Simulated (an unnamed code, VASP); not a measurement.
One calculation of GeCl3, two programs

```xyz
4
Lattice="2.8008 0.0000 0.0000 0.0000 2.8008 0.0000 0.0000 0.0000 12.9974" Properties=species:S:1:pos:R:3 pbc="T T T"
Ge    0.0000    0.0000    0.0000
Cl    0.0000    0.0000    2.5396
Cl    0.0000    0.0000    6.4987
Cl    0.0000    0.0000   10.4578
```

Change from the starting cell: species swapped into the Sb3Au type (P4/mmm, No. 123).

Alike in both runs: task relaxation of cell and atoms; functional PBE; k mesh 16 × 16 × 4; occupations gaussian, width 0.1 eV; no spin polarisation.

|  | VASP | unnamed code |
| --- | --- | --- |
| version | VASP 6.6.1 | unnamed code |
| potentials or method | VASP PAW PBE potentials, release 64 (Ge_d, Cl) | scalar-relativistic, plane waves, PAW |
| plane-wave cutoff (eV) | 600 | 420 |
| valence electrons in the cell | 35 | 35 |

|  | VASP | unnamed code | unnamed code less VASP |
| --- | --- | --- | --- |
| gap on the k mesh at the Fermi level, each at its own relaxed structure (eV) | none | none | - |
| relaxed volume (Å³/atom) | 26.51 | 26.56 | +0.050 |
| relaxed length of the cell vector where the two differ most in proportion (Å) | 13.324 | 13.354 | +0.0306 |

A gap of «none» marks a metal or a gap that the smearing closes.

Cost of the runs:

- unnamed code: 94 s of wall time on 1 thread of an Arm Neoverse V2, started by `dft run input.yaml --threads 1 --pin off --max-ram 2560MiB --backend cpu --events-out ev --progress --plain --runs-dir out`.

Each time is that of a single run on a shared host, so it is rough. The unnamed code's time covers its whole relaxation, of 7 steps. The unnamed code was a development build.
